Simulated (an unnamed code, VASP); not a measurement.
# HfC2: VASP beside the unnamed code

INCAR

```
SYSTEM = HfC2
PREC = Accurate ; ENCUT = 600
EDIFF = 1E-6 ; ISMEAR = 0
SIGMA = 0.1 ; LREAL = .False.
LASPH = .True. ; NELM = 100
ALGO = Normal ; ISIF = 3
LWAVE = .False. ; LCHARG = .False.
GGA = PE ; IBRION = 2
NSW = 90 ; EDIFFG = -0.04
```

File KPOINTS:

```
regular mesh
0
Gamma
  6 6 4
  0 0 0
```

Contents of POSCAR:

```
HfC2
1.0
    3.5683497300      0.0000000000      0.0000000000
   -1.7841748700      3.0902815200      0.0000000000
    0.0000000000      0.0000000000      3.7730909600
Hf C
1 2
Direct
    0.0000000000      0.0000000000      0.0000000000
    0.3333333300      0.6666666700      0.5000000000
    0.6666666700      0.3333333300      0.5000000000
```

Input for the unnamed code:

```yaml
crystal:
  lattice:
    - [3.56834973, 0.0, 0.0]
    - [-1.78417487, 3.09028152, 0.0]
    - [0.0, 0.0, 3.77309096]
  atoms:
    - { symbol: Hf, position: [0.0, 0.0, 0.0] }
    - { symbol: C, position: [0.33333333, 0.66666667, 0.5] }
    - { symbol: C, position: [0.66666667, 0.33333333, 0.5] }
basis:
  ecutwfc: 420
kpoints:
  mp_grid: { grid: [6, 6, 4] }
hamiltonian:
  xc: pbe
scf:
  occupations: { method: gaussian, width: 0.1 }
  lower_state_search: "off"
output:
  forces: true
  stress: true
  eigenvalues: true
relax:
  adjacent_minimum: "off"
  f_tol: 0.04
  max_steps: 70
  cell: { stress_tol: 0.4 }
```

Change from the starting cell: species swapped into the ScSi2 type (P6/mmm, No. 191).

Alike in both runs: task relaxation of cell and atoms; functional PBE; k mesh 6 × 6 × 4; occupations gaussian, width 0.1 eV; no spin polarisation.

```csv
,VASP,unnamed code
version,VASP 6.6.1,unnamed code
potentials or method,"VASP PAW PBE potentials, release 64 (Hf_pv, C), cutoff 600 eV","scalar-relativistic, plane waves, PAW"
valence electrons in the cell,18,34
```

|  | VASP | unnamed code | unnamed code less VASP |
| --- | --- | --- | --- |
| gap on the k mesh at the Fermi level, each at its own relaxed structure (eV) | none | none | - |
| relaxed volume (Å³/atom) | 9.72 | 9.86 | +0.139 |
| relaxed cell length with the largest relative difference (Å) | 3.260 | 3.278 | +0.0182 |

A gap of «none» marks a metal or a gap that the smearing closes. VASP's potentials hold 18 valence electrons a cell and the unnamed code's 34, so a difference there can come from the potentials and not from the codes.

The k mesh is coarse, so the values compare programs but aren't converged. Neither program's run includes spin-orbit coupling. Noted on VASP's run: the volume moved by over 15 %.

How long it took:

- unnamed code: 25 s of wall time on 1 thread of an Intel Xeon at 2.5 GHz (Skylake/Cascade Lake), started by `dft run input.yaml --threads 1 --pin off --max-ram 2560MiB --backend cpu --events-out ev --progress --plain --runs-dir out`.

Each time is that of a single run on a shared host, so it is rough. The unnamed code's time covers its whole relaxation, of 8 steps. The unnamed code was a development build.
